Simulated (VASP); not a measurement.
# O: single point with PBE

Crystal: O.

```xyz
1
Lattice="2.0104 0.0000 0.0000 0.0000 2.0104 0.0000 0.0000 0.0000 2.0104" Properties=species:S:1:pos:R:3 pbc="T T T"
O     0.0000    0.0000    0.0000
```

This cell differs from its parent crystal: volume scaled by 1.02.

```
Program                : VASP 6.6.1
Task                   : single point
Functional             : PBE
Potentials or basis    : VASP PAW PBE potentials, release 64 (O)
Cutoff                 : 520 eV
k mesh                 : 18 × 18 × 18
Occupations            : fermi-dirac, width 0.03 eV
Spin                   : no spin polarisation
Dipole correction      : no
Further INCAR settings : ALGO = Normal; EDIFF = 1e-07; NBANDS = 9
```

| Property | Result |
| --- | --- |
| Pressure | -3.6 GPa |
| Band gap on the k mesh | zero (band 3 reaches 4.28 eV, above the bottom of band 4 at -1.16 eV) |

Levels at points of the mesh, in eV from the Fermi level:
| k point | band 1 | band 2 | band 3 | band 4 | band 5 | band 6 | band 7 |
| --- | --- | --- | --- | --- | --- | --- | --- |
| (0.00, 0.00, 0.00) | -21.94 | 1.03 | 1.03 | 1.03 | 15.68 | 26.92 | 26.92 |
| (0.50, 0.00, 0.00) | -18.67 | -7.91 | 1.97 | 1.97 | 20.85 | 25.02 | 32.72 |
| (0.50, 0.50, 0.00) | -15.82 | -5.36 | -5.36 | 2.75 | 13.63 | 30.51 | 30.51 |
| (0.50, 0.50, 0.50) | -13.28 | -3.47 | -3.47 | -3.47 | 20.79 | 20.79 | 20.79 |

It took 3.1 s on 1 thread of Intel(R) Xeon(R) 6975P-C (Granite Rapids), with other jobs on the host, peak memory 0.11 GiB.
